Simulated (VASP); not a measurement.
# SbTeN (P4/nmm) in VASP: single point with PBE

Aim: the single point of SbTeN with PBE.

Program: VASP 6.6.1. These are calculated values, not measurements. Logs are shortened: lines on timing, memory, paths and dates and some standing lists are left out, and cuts for length are marked.

## (1) The cell of the first run

Symmetry: P4/nmm, No. 129, tetragonal system. The conventional cell has a = 3.957 Å, b = 3.957 Å, c = 9.768 Å, α = 90.00°, β = 90.00°, γ = 90.00°. Within 2.9 Å of Sb (site symmetry 4mm) lie 4 N at 2.23 Å. Te (site symmetry 4mm) has 8 Te at 2.97 to 3.96 Å within 4.0 Å. Within 2.9 Å of N (site symmetry -4m2) lie 4 Sb at 2.23 Å and 4 N at 2.80 Å.

## (2) Single point, PBE

File POSCAR:

```
SbTeN
1.0
    3.9574490000      0.0000000000      0.0000000000
    0.0000000000      3.9574490000      0.0000000000
    0.0000000000      0.0000000000      9.7684610000
Sb Te N
2 2 2
Direct
    0.5000000000      0.0000000000      0.1046010000
    0.0000000000      0.5000000000      0.8953990000
    0.5000000000      0.0000000000      0.5512240000
    0.0000000000      0.5000000000      0.4487760000
    0.5000000000      0.5000000000      0.0000000000
    0.0000000000      0.0000000000      0.0000000000
```

File INCAR.step1:

```
PREC = Accurate
ENCUT = 520
EDIFF = 1E-7
ISMEAR = 0
SIGMA = 0.01
LREAL = False
LASPH = True
NELM = 100
ALGO = Normal
ISIF = 2
LWAVE = False
LCHARG = True
GGA = PE
NBANDS = 25
```

File KPOINTS.step1:

```
Automatic mesh
0
Gamma
  4 4 2
```

File INCAR.step2:

```
PREC = Accurate
ENCUT = 520
EDIFF = 1E-7
ISMEAR = -5
SIGMA = 0.01
LREAL = False
LASPH = True
NELM = 100
ALGO = Normal
ISIF = 2
LWAVE = False
LCHARG = False
GGA = PE
LORBIT = 10
NBANDS = 25
NEDOS = 2001
ICHARG = 11
```

File KPOINTS.step2:

```
Automatic mesh
0
Gamma
  6 6 3
```

Potentials or basis: VASP PAW PBE potentials, release 64 (Sb, Te, N).

Started as:

```console
> cat potpaw_PBE.64/Sb/POTCAR potpaw_PBE.64/Te/POTCAR potpaw_PBE.64/N/POTCAR > POTCAR
> cp INCAR.step1 INCAR
> cp KPOINTS.step1 KPOINTS
> mpirun -np 1 vasp_std > vasp.out
> cp INCAR.step2 INCAR
> cp KPOINTS.step2 KPOINTS
> mpirun -np 1 vasp_std > vasp.out
```

OUTCAR:

```text
PREC = Accurate
   ENCUT = 520
   EDIFF = 1E-7
   ISMEAR = -5
   LREAL = False
   LASPH = True
   NELM = 100
   ISIF = 2
   GGA = PE
   LORBIT = 10
   ICHARG = 11

 ion  position               nearest neighbor table
   1  0.500  0.000  0.105-   5 2.23   6 2.23   5 2.23   6 2.23   2 3.47   2 3.47   2 3.47   2 3.47

   2  0.000  0.500  0.895-   5 2.23   6 2.23   6 2.23   5 2.23   1 3.47   1 3.47   1 3.47   1 3.47

   3  0.500  0.000  0.551-   4 2.97   4 2.97   4 2.97   4 2.97
   4  0.000  0.500  0.449-   3 2.97   3 2.97   3 2.97   3 2.97
   5  0.500  0.500  0.000-   1 2.23   2 2.23   1 2.23   2 2.23
   6  0.000  0.000  0.000-   1 2.23   2 2.23   2 2.23   1 2.23

  LATTYP: Found a simple tetragonal cell.
 ALAT       =     3.9574490000
 C/A-ratio  =     2.4683731869

  Lattice vectors:

 A1 = (   3.9574490000,   0.0000000000,   0.0000000000)
 A2 = (   0.0000000000,   3.9574490000,   0.0000000000)
 A3 = (   0.0000000000,   0.0000000000,   9.7684610000)

Analysis of symmetry for initial positions (statically):
=====================================================================
 Subroutine PRICEL returns:
 Original cell was already a primitive cell.

 Routine SETGRP: Setting up the symmetry group for a
 simple tetragonal supercell.

 Subroutine GETGRP returns: Found 16 space group operations
 (whereof  8 operations were pure point group operations)
 out of a pool of 16 trial point group operations.

The static configuration has the point symmetry D_2d.
 The point group associated with its full space group is D_4h.

Analysis of symmetry for dynamics (positions and initial velocities):
=====================================================================
 Subroutine PRICEL returns:
 Original cell was already a primitive cell.

 Routine SETGRP: Setting up the symmetry group for a
 simple tetragonal supercell.

 Subroutine GETGRP returns: Found 16 space group operations
 (whereof  8 operations were pure point group operations)
 out of a pool of 16 trial point group operations.

The dynamic configuration has the point symmetry D_2d.
 The point group associated with its full space group is D_4h.

 Subroutine INISYM returns: Found 16 space group operations
 (whereof  8 operations are pure point group operations),
 and found     1 'primitive' translations

----------------------------------------------------------------------------------------

                                     Primitive cell

  volume of cell :     152.9878

  direct lattice vectors                    reciprocal lattice vectors
     3.957449000  0.000000000  0.000000000     0.252688032  0.000000000  0.000000000
     0.000000000  3.957449000  0.000000000     0.000000000  0.252688032  0.000000000
     0.000000000  0.000000000  9.768461000     0.000000000  0.000000000  0.102370271

  length of vectors
     3.957449000  3.957449000  9.768461000     0.252688032  0.252688032  0.102370271

  position of ions in fractional coordinates (direct lattice)
     0.500000000  0.000000000  0.104601000
     0.000000000  0.500000000  0.895399000
     0.500000000  0.000000000  0.551224000
     0.000000000  0.500000000  0.448776000
     0.500000000  0.500000000  0.000000000
     0.000000000  0.000000000  0.000000000

  ion indices of the primitive-cell ions
   primitive index   ion index
                 1           1
                 2           2
                 3           3
                 4           4
                 5           5
                 6           6

----------------------------------------------------------------------------------------

 KPOINTS: Automatic mesh

Automatic generation of k-mesh.
 Grid dimensions read from file:
 generate k-points for:    6    6    3

 Generating k-lattice:

  Cartesian coordinates                     Fractional coordinates (reciprocal lattice)
     0.042114672  0.000000000  0.000000000     0.166666667  0.000000000  0.000000000
     0.000000000  0.042114672  0.000000000     0.000000000  0.166666667  0.000000000
     0.000000000  0.000000000  0.034123424     0.000000000  0.000000000  0.333333333

  Length of vectors
     0.042114672  0.042114672  0.034123424

  Shift w.r.t. Gamma in fractional coordinates (k-lattice)
     0.000000000  0.000000000  0.000000000

 TETIRR: Found    165 inequivalent tetrahedra from      648

 Subroutine IBZKPT returns following result:
 ===========================================

 Found     20 irreducible k-points:

 Following reciprocal coordinates:
            Coordinates               Weight
  0.000000  0.000000  0.000000      1.000000
  0.166667  0.000000  0.000000      4.000000
  0.333333  0.000000  0.000000      4.000000
  0.500000  0.000000  0.000000      2.000000
  0.166667  0.166667  0.000000      4.000000
  0.333333  0.166667  0.000000      8.000000
[... 12 lines left out ...]
  0.500000  0.333333  0.333333      8.000000
  0.500000  0.500000  0.333333      2.000000
   k-points           NKPTS =     20   k-points in BZ     NKDIM =     20   number of bands    NBANDS=     25
   number of dos      NEDOS =   2001   number of ions     NIONS =      6
   total plane-waves  NPLWV =  72000
   dimension x,y,z NGX =    30 NGY =   30 NGZ =   80
   dimension x,y,z NGXF=    60 NGYF=   60 NGZF=  160
   ions per type =               2   2   2
   NGX,Y,Z   is equivalent  to a cutoff of  12.60, 12.60, 13.61 a.u.
   NGXF,Y,Z  is equivalent  to a cutoff of  25.21, 25.21, 27.23 a.u.
 SYSTEM =  unknown system
   PREC   = accura    normal or accurate (medium, high low for compatibility)
   ISTART =      0    job   : 0-new  1-cont  2-samecut
   ICHARG =     11    charge: 1-file 2-atom 10-const
   ISPIN  =      1    spin polarized calculation?
   LNONCOLLINEAR =      F non collinear calculations
   LSORBIT =      F    spin-orbit coupling
   LASPH  =      T    aspherical Exc in radial PAW
   ENCUT  =  520.0 eV  38.22 Ry    6.18 a.u.   7.36  7.36 18.16*2*pi/ulx,y,z
   NELM   =    100;   NELMIN=  2; NELMDL=  0     # of ELM steps
   EDIFF  = 0.1E-06   stopping-criterion for ELM
   LREAL  =      F    real-space projection
   EDIFFG = 0.1E-05   stopping-criterion for IOM
   NSW    =      0    number of steps for IOM
   IBRION =     -1    ionic relax: 0-MD 1-quasi-New 2-CG
   NFREE  =      0    steps in history (QN), initial steepest desc. (CG)
   ISIF   =      2    stress and relaxation
   ISYM   =      2    0-nonsym 1-usesym 2-fastsym
   POTIM  = 0.5000    time-step for ionic-motion
   TEBEG  =    0.0;   TEEND  =   0.0 temperature during run
   PSTRESS=    0.0 pullay stress
   NELECT =      32.0000    total number of electrons
   NUPDOWN=      -1.0000    fix difference up-down
   EMIN   =  10.00;   EMAX   =-10.00  energy-range for DOS
   EFERMI =   0.00;   METHOD = LEGACY
   ISMEAR =    -5;   SIGMA  =   0.01  broadening in eV -4-tet -1-fermi 0-gaus
   EFERMI_NEDOS =   21; number of points for ismear=-14 and -15
   IALGO  =     38    algorithm
   IMIX   =      4    mixing-type and parameters
     AMIX     =   0.40;   BMIX     =  1.00
     AMIX_MAG =   1.60;   BMIX_MAG =  1.00
  volume/ion in A,a.u.               =      25.50       172.07
  Fermi-wavevector in a.u.,A,eV,Ry     =   0.971790  1.836417 12.849021  0.944376
  Thomas-Fermi vector in A             =   2.102036
   LORBIT       =     10    0 simple, 1 ext, 2 COOP (PROOUT), +10 PAW based schemes
   GGA     = PE    functional components
   LHFCALC =     F    Hartree Fock is set to
   AEXX    =    0.0000 exact exchange contribution
   IVDW    =     0    specifies the selected vdW correction
   LEPSILON=     F    determine dielectric tensor
   LRPA    =     F    only Hartree local field effects (RPA)
 non-spin polarized calculation
 Fermi weights with tetrahedron method with Bloechl corrections
  energy-cutoff  :      520.00
  volume of cell :      152.99
 maximum number of plane-waves:      4181
 NGX is ok and might be reduce to    30

 number of electron      31.9999996 magnetization

 Free energy of the ion-electron system (eV)
  ---------------------------------------------------
  ext. energy  EPLUGINS =         0.00000000
  ---------------------------------------------------
  free energy    TOTEN  =       -29.34798329 eV

  energy without entropy =      -29.34798329  energy(sigma->0) =      -29.34798329

 E-fermi :   5.7667     XC(G=0):  -9.0208

 val. band max:        5.7982594105   @ k =   0.1667   0.1667   0.0000
 cond. band min:       5.7270775373   @ k =   0.3333   0.0000   0.0000
 fundamental gap:     -0.0711818731
 Fermi energy:         5.7667363413

 k-point     1 :       0.0000    0.0000    0.0000
  band No.  band energies     occupation
      1     -10.9469      2.00000
      2      -8.5467      2.00000
      3      -6.8754      2.00000
      4      -3.6164      2.00000
      5      -3.0748      2.00000
      6      -0.0882      2.00000
[... 17 lines left out ...]
     24      11.7616      0.00000
     25      11.7642      0.00000

 k-point     2 :       0.1667    0.0000    0.0000
  band No.  band energies     occupation
      1     -10.7365      2.00000
      2      -8.3011      2.00000
      3      -7.1931      2.00000
      4      -3.8881      2.00000
      5      -3.2796      2.00000
      6       0.0908      2.00000
[... 17 lines left out ...]
     24      10.5953      0.00000
     25      11.7649      0.00000
[... 474 lines left out ...]
     24      11.0585      0.00000
     25      12.0511      0.00000

 k-point    20 :       0.5000    0.5000    0.3333
  band No.  band energies     occupation
      1      -8.4751      2.00000
      2      -8.4751      2.00000
      3      -5.5809      2.00000
      4      -5.5809      2.00000
      5      -4.3860      2.00000
      6      -4.3860      2.00000
[... 17 lines left out ...]
     24      10.9198      0.00000
     25      12.0492      0.00000

------------------------ aborting loop because EDIFF is reached ----------------------------------------

  FORCE on cell =-STRESS in cart. coord.  units (eV):
  Direction    XX          YY          ZZ          XY          YZ          ZX
  --------------------------------------------------------------------------------------
  -------------------------------------------------------------------------------------
  Total       -0.0541341     -0.0541341      0.2824625      0.0000000     -0.0000000      0.0000000
  in kB       -0.5669233     -0.5669233      2.9581121      0.0000000     -0.0000000      0.0000000
  external PRESSURE =       0.6080885 kB  Pullay stress =       0.0000000 kB

 VOLUME and BASIS-vectors are now :
 -----------------------------------------------------------------------------
  energy-cutoff  :      520.00
  volume of cell :      152.99
      direct lattice vectors                 reciprocal lattice vectors
     3.957449000  0.000000000  0.000000000     0.252688032  0.000000000  0.000000000
     0.000000000  3.957449000  0.000000000     0.000000000  0.252688032  0.000000000
     0.000000000  0.000000000  9.768461000     0.000000000  0.000000000  0.102370271

 POSITION                                       TOTAL-FORCE (eV/Angst)
 -----------------------------------------------------------------------------------
      1.97872      0.00000      1.02179        -0.000000      0.000000     -0.064790
      0.00000      1.97872      8.74667         0.000000      0.000000      0.064790
      1.97872      0.00000      5.38461        -0.000000      0.000000     -0.002740
      0.00000      1.97872      4.38385         0.000000      0.000000      0.002740
      1.97872      1.97872      0.00000        -0.000000      0.000000      0.000000
      0.00000      0.00000      0.00000         0.000000     -0.000000      0.000000
 -----------------------------------------------------------------------------------
    total drift:                                0.000000      0.000000     -0.000000

  FREE ENERGIE OF THE ION-ELECTRON SYSTEM (eV)
  ---------------------------------------------------
  free  energy   TOTEN  =       -29.3479832855 eV

  energy  without entropy=      -29.3479832855  energy(sigma->0) =      -29.34798329

 total charge

# of ion       s       p       d       tot
------------------------------------------
    1        1.194   0.992   0.094   2.279
    2        1.194   0.992   0.094   2.279
    3        1.432   1.830   0.051   3.314
    4        1.432   1.830   0.051   3.314
    5        1.274   2.387   0.000   3.661
    6        1.274   2.387   0.000   3.661
--------------------------------------------------
tot          7.799  10.418   0.291  18.508
```

It took 2.2 min on 1 thread of Intel Xeon 8481C, shared host; peak memory 0.27 GiB.

Results:

```yaml
Valence_electrons_inside_the_program's_atomic_spheres: Sb 2.28; Te 3.31; N 3.66
```

Caveat: the k points lie up to 0.40 Å⁻¹ apart; spin-orbit coupling is left out, which moves the levels of the heavy elements; this functional lacks dispersion, which binds layers or chains, so the pressure and a relaxed spacing across them are unreliable.
